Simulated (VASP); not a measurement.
## Sr2C: single point with r2SCAN

The system is Sr2C.

```xyz
3
Lattice="-0.2274 3.3008 3.3008 3.3008 -0.2274 3.3008 3.3008 3.3008 -0.2274" Properties=species:S:1:pos:R:3 pbc="T T T"
C     0.0000    0.0000    0.0000
Sr    1.5998    1.5998    1.5998
Sr    4.7745    4.7745    4.7745
```

This cell differs from its parent crystal: epitaxial 111 strain +5.0%.

| Quantity | Value |
| --- | --- |
| Program | VASP 6.6.1 |
| Task | single point |
| Functional | r2SCAN |
| Potentials or basis | VASP PAW PBE potentials, release 64 (C, Sr_sv) |
| Cutoff | 660 eV |
| k mesh | 6 × 6 × 6 |
| Occupations | fermi-dirac, width 0.02 eV |
| Spin | no spin polarisation |
| Dipole correction | no |
| Further INCAR settings | ALGO = Normal; EDIFF = 1e-06; NBANDS = 19 |

```json
{
  "Pressure": "-1.1 GPa",
  "Largest force": "0.007 eV/Å",
  "Band gap on the k mesh": "0.01 eV (least direct gap 0.07 eV)"
}
```

Forces in eV/Å, atoms in the order of the input:
```
C    0.000  0.000  0.000
Sr   0.004  0.004  0.004
Sr  -0.004 -0.004 -0.004
```

Stress tensor (GPa, compression positive):
```
-1.14  0.67  0.67
 0.67 -1.14  0.67
 0.67  0.67 -1.14
```

Levels at points of the mesh, in eV from the valence-band top:
| k point | band 9 | band 10 | band 11 | band 12 | band 13 | band 14 | band 15 | band 16 |
| --- | --- | --- | --- | --- | --- | --- | --- | --- |
| (0.00, 0.00, 0.00) | -8.75 | -1.47 | -1.47 | -1.14 | 0.01 | 1.61 | 1.61 | 5.19 |
| (0.50, 0.00, 0.00) | -8.32 | -1.78 | -0.70 | -0.47 | 2.32 | 2.58 | 3.26 | 3.55 |
| (0.50, 0.50, 0.00) | -8.23 | -1.97 | -0.13 | 0.00 | 0.07 | 2.30 | 2.56 | 4.73 |
| (0.50, 0.50, 0.50) | -8.25 | -1.29 | -0.61 | -0.61 | 1.72 | 2.73 | 2.73 | 3.88 |

Run time: 4.1 min on 1 thread of Intel(R) Xeon(R) Processor (Emerald Rapids), with other jobs on the host, peak memory 0.29 GiB.

Caveat: the cell differs from its parent crystal (epitaxial 111 strain +5.0%); the smearing spreads over this small gap; the structure was generated, so it needn't be the stable form of Sr2C; the PAW data sets were made with another functional, which shifts forces and pressure a little. A k mesh can miss the band edges.
